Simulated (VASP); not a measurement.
# CaS (Fm-3m) in VASP: notebook, part 2 of 2

VASP 6.6.1. Earlier steps stand in the parts before.

### Step 3. Single point, PBE

INCAR

```
PREC     = Accurate       # precision mode
ENCUT    = 500            # plane-wave cutoff, eV
EDIFF    = 1E-6           # SCF threshold, eV
ISMEAR   = 0              # smearing method
SIGMA    = 0.01           # smearing width, eV
LREAL    = F              # projectors in reciprocal space
LASPH    = T              # aspherical terms in the spheres
NELM     = 120            # most SCF steps
ALGO     = Normal         # electronic algorithm
ISIF     = 2              # what is computed and relaxed
LWAVE    = F              # write WAVECAR
LCHARG   = F              # write CHGCAR
GGA      = PE             # functional
NBANDS   = 15             # bands
GGA_COMPAT= F
```

KPOINTS

```
regular mesh
0
Gamma
  3 3 3
```

POSCAR

```
CaS
1.0
    0.0000000000      2.7992705300      2.7992705300
    2.7992705300      0.0000000000      2.7992705300
    2.7992705300      2.7992705300      0.0000000000
Ca S
1 1
Direct
    0.0000000000      0.0000000000      0.0000000000
    0.5000000000      0.5000000000      0.5000000000
```

Potentials or basis: VASP PAW PBE potentials, release 64 (Ca_sv, S).

Run with:

```sh
$ cat potpaw_PBE.64/Ca_sv/POTCAR potpaw_PBE.64/S/POTCAR > POTCAR
$ mpirun -np 1 vasp_std > vasp.out
```

OUTCAR:

```text
PREC = Accurate
   ENCUT = 500
   EDIFF = 1E-6
   ISMEAR = 0
   LREAL = F
   LASPH = T
   NELM = 120
   ISIF = 2
   GGA = PE

 ion  position               nearest neighbor table
   1  0.000  0.000  0.000-   2 2.80   2 2.80   2 2.80   2 2.80   2 2.80   2 2.80
   2  0.500  0.500  0.500-   1 2.80   1 2.80   1 2.80   1 2.80   1 2.80   1 2.80

  LATTYP: Found a face centered cubic cell.
 ALAT       =     5.5985410600

  Lattice vectors:

 A1 = (   0.0000000000,   2.7992705300,   2.7992705300)
 A2 = (   2.7992705300,   0.0000000000,   2.7992705300)
 A3 = (   2.7992705300,   2.7992705300,   0.0000000000)

Analysis of symmetry for initial positions (statically):
=====================================================================
 Subroutine PRICEL returns:
 Original cell was already a primitive cell.

 Routine SETGRP: Setting up the symmetry group for a
 face centered cubic supercell.

 Subroutine GETGRP returns: Found 48 space group operations
 (whereof 48 operations were pure point group operations)
 out of a pool of 48 trial point group operations.

The static configuration has the point symmetry O_h .

Analysis of symmetry for dynamics (positions and initial velocities):
=====================================================================
 Subroutine PRICEL returns:
 Original cell was already a primitive cell.

 Routine SETGRP: Setting up the symmetry group for a
 face centered cubic supercell.

 Subroutine GETGRP returns: Found 48 space group operations
 (whereof 48 operations were pure point group operations)
 out of a pool of 48 trial point group operations.

The dynamic configuration has the point symmetry O_h .

 Subroutine INISYM returns: Found 48 space group operations
 (whereof 48 operations are pure point group operations),
 and found     1 'primitive' translations

----------------------------------------------------------------------------------------

                                     Primitive cell

  volume of cell :      43.8697

  direct lattice vectors                    reciprocal lattice vectors
     0.000000000  2.799270530  2.799270530    -0.178617963  0.178617963  0.178617963
     2.799270530  0.000000000  2.799270530     0.178617963 -0.178617963  0.178617963
     2.799270530  2.799270530  0.000000000     0.178617963  0.178617963 -0.178617963

  length of vectors
     3.958766348  3.958766348  3.958766348     0.309375387  0.309375387  0.309375387

  position of ions in fractional coordinates (direct lattice)
     0.000000000  0.000000000  0.000000000
     0.500000000  0.500000000  0.500000000

  ion indices of the primitive-cell ions
   primitive index   ion index
                 1           1
                 2           2

----------------------------------------------------------------------------------------

 KPOINTS: regular mesh

Automatic generation of k-mesh.
 Grid dimensions read from file:
 generate k-points for:    3    3    3

 Generating k-lattice:

  Cartesian coordinates                     Fractional coordinates (reciprocal lattice)
    -0.059539321  0.059539321  0.059539321     0.333333333  0.000000000  0.000000000
     0.059539321 -0.059539321  0.059539321     0.000000000  0.333333333  0.000000000
     0.059539321  0.059539321 -0.059539321     0.000000000  0.000000000  0.333333333

  Length of vectors
     0.103125129  0.103125129  0.103125129

  Shift w.r.t. Gamma in fractional coordinates (k-lattice)
     0.000000000  0.000000000  0.000000000

 Subroutine IBZKPT returns following result:
 ===========================================

 Found      4 irreducible k-points:

 Following reciprocal coordinates:
            Coordinates               Weight
  0.000000  0.000000  0.000000      1.000000
  0.333333  0.000000  0.000000      8.000000
  0.333333  0.333333  0.000000      6.000000
 -0.333333  0.333333  0.000000     12.000000
   k-points           NKPTS =      4   k-points in BZ     NKDIM =      4   number of bands    NBANDS=     15
   number of dos      NEDOS =    301   number of ions     NIONS =      2
   total plane-waves  NPLWV =  27000
   dimension x,y,z NGX =    30 NGY =   30 NGZ =   30
   dimension x,y,z NGXF=    60 NGYF=   60 NGZF=   60
   ions per type =               1   1
   NGX,Y,Z   is equivalent  to a cutoff of  12.60, 12.60, 12.60 a.u.
   NGXF,Y,Z  is equivalent  to a cutoff of  25.20, 25.20, 25.20 a.u.
 SYSTEM =  unknown system
   PREC   = accura    normal or accurate (medium, high low for compatibility)
   ISTART =      0    job   : 0-new  1-cont  2-samecut
   ICHARG =      2    charge: 1-file 2-atom 10-const
   ISPIN  =      1    spin polarized calculation?
   LNONCOLLINEAR =      F non collinear calculations
   LSORBIT =      F    spin-orbit coupling
   LASPH  =      T    aspherical Exc in radial PAW
   ENCUT  =  500.0 eV  36.75 Ry    6.06 a.u.   7.22  7.22  7.22*2*pi/ulx,y,z
   NELM   =    120;   NELMIN=  2; NELMDL= -5     # of ELM steps
   EDIFF  = 0.1E-05   stopping-criterion for ELM
   LREAL  =      F    real-space projection
   EDIFFG = 0.1E-04   stopping-criterion for IOM
   NSW    =      0    number of steps for IOM
   IBRION =     -1    ionic relax: 0-MD 1-quasi-New 2-CG
   NFREE  =      0    steps in history (QN), initial steepest desc. (CG)
   ISIF   =      2    stress and relaxation
   ISYM   =      2    0-nonsym 1-usesym 2-fastsym
   POTIM  = 0.5000    time-step for ionic-motion
   TEBEG  =    0.0;   TEEND  =   0.0 temperature during run
   PSTRESS=    0.0 pullay stress
   NELECT =      16.0000    total number of electrons
   NUPDOWN=      -1.0000    fix difference up-down
   EMIN   =  10.00;   EMAX   =-10.00  energy-range for DOS
   EFERMI =   0.00;   METHOD = LEGACY
   ISMEAR =     0;   SIGMA  =   0.01  broadening in eV -4-tet -1-fermi 0-gaus
   EFERMI_NEDOS =   21; number of points for ismear=-14 and -15
   IALGO  =     38    algorithm
   IMIX   =      4    mixing-type and parameters
     AMIX     =   0.40;   BMIX     =  1.00
     AMIX_MAG =   1.60;   BMIX_MAG =  1.00
  volume/ion in A,a.u.               =      21.93       148.02
  Fermi-wavevector in a.u.,A,eV,Ry     =   1.169661  2.210339 18.614219  1.368107
  Thomas-Fermi vector in A             =   2.306130
   LORBIT       =      0    0 simple, 1 ext, 2 COOP (PROOUT), +10 PAW based schemes
   GGA     = PE    functional components
   LHFCALC =     F    Hartree Fock is set to
   AEXX    =    0.0000 exact exchange contribution
   IVDW    =     0    specifies the selected vdW correction
   LEPSILON=     F    determine dielectric tensor
   LRPA    =     F    only Hartree local field effects (RPA)
 non-spin polarized calculation
 Gauss-broadening in eV      SIGMA  =   0.01
  energy-cutoff  :      500.00
  volume of cell :       43.87
 maximum number of plane-waves:      1139
 NGX is ok and might be reduce to    30
   NGX = 15   NGY = 15   NGZ = 15

 number of electron      15.9999998 magnetization

 Free energy of the ion-electron system (eV)
  ---------------------------------------------------
  ext. energy  EPLUGINS =         0.00000000
  ---------------------------------------------------
  free energy    TOTEN  =       -10.25623475 eV

  energy without entropy =      -10.25623475  energy(sigma->0) =      -10.25623475

 E-fermi :   3.2616     XC(G=0):  -9.5235

 val. band max:        3.1509411430   @ k =   0.0000   0.0000   0.0000
 cond. band min:       5.7118067504   @ k =   0.3333   0.3333   0.0000
 fundamental gap:      2.5608656074
 Fermi energy:         3.2616398485

 k-point     1 :       0.0000    0.0000    0.0000
  band No.  band energies     occupation
      1     -35.9366      2.00000
      2     -16.9223      2.00000
      3     -16.9223      2.00000
      4     -16.9223      2.00000
      5      -8.3471      2.00000
      6       3.1509      2.00000
      7       3.1509      2.00000
      8       3.1509      2.00000
      9       7.2541      0.00000
     10       7.2541      0.00000
     11       7.2541      0.00000
     12       7.6101      0.00000
     13       7.8908      0.00000
     14       7.8908      0.00000
[... 41 lines left out ...]
      2     -17.0544      2.00000
      3     -17.0301      2.00000
      4     -16.9568      2.00000
      5      -7.4940      2.00000
      6       0.7588      2.00000
      7       1.1878      2.00000
      8       1.9525      2.00000
      9       7.5654      0.00000
     10       9.2011      0.00000
     11       9.3970      0.00000
     12       9.5086      0.00000
     13      10.5643      0.00000
     14      11.4627      0.00000
     15      13.0717      0.00000

------------------------ aborting loop because EDIFF is reached ----------------------------------------

  FORCE on cell =-STRESS in cart. coord.  units (eV):
  Direction    XX          YY          ZZ          XY          YZ          ZX
  --------------------------------------------------------------------------------------
  -------------------------------------------------------------------------------------
  Total        1.2733108      1.2733108      1.2733108      0.0000000      0.0000000      0.0000000
  in kB       46.5029388     46.5029388     46.5029388      0.0000000      0.0000000      0.0000000
  external PRESSURE =      46.5029388 kB  Pullay stress =       0.0000000 kB

 VOLUME and BASIS-vectors are now :
 -----------------------------------------------------------------------------
  energy-cutoff  :      500.00
  volume of cell :       43.87
      direct lattice vectors                 reciprocal lattice vectors
     0.000000000  2.799270530  2.799270530    -0.178617963  0.178617963  0.178617963
     2.799270530  0.000000000  2.799270530     0.178617963 -0.178617963  0.178617963
     2.799270530  2.799270530  0.000000000     0.178617963  0.178617963 -0.178617963

 POSITION                                       TOTAL-FORCE (eV/Angst)
 -----------------------------------------------------------------------------------
      0.00000      0.00000      0.00000         0.000000     -0.000000      0.000000
      2.79927      2.79927      2.79927        -0.000000      0.000000     -0.000000
 -----------------------------------------------------------------------------------
    total drift:                               -0.000000      0.000000      0.000000

  FREE ENERGIE OF THE ION-ELECTRON SYSTEM (eV)
  ---------------------------------------------------
  free  energy   TOTEN  =       -10.2562347545 eV

  energy  without entropy=      -10.2562347545  energy(sigma->0) =      -10.25623475
```

Run time: 7.4 s. Hardware: 1 thread of Intel Xeon Platinum 8375C at 2.90GHz (Ice Lake), shared host; peak memory 0.16 GiB.

What came out:

* Free energy: -10.2562 eV
* Pressure: 4.7 GPa
* Band gap on the k mesh: 2.56 eV, indirect (least direct gap 3.29 eV)

Caveat: the k points lie up to 0.65 Å⁻¹ apart.
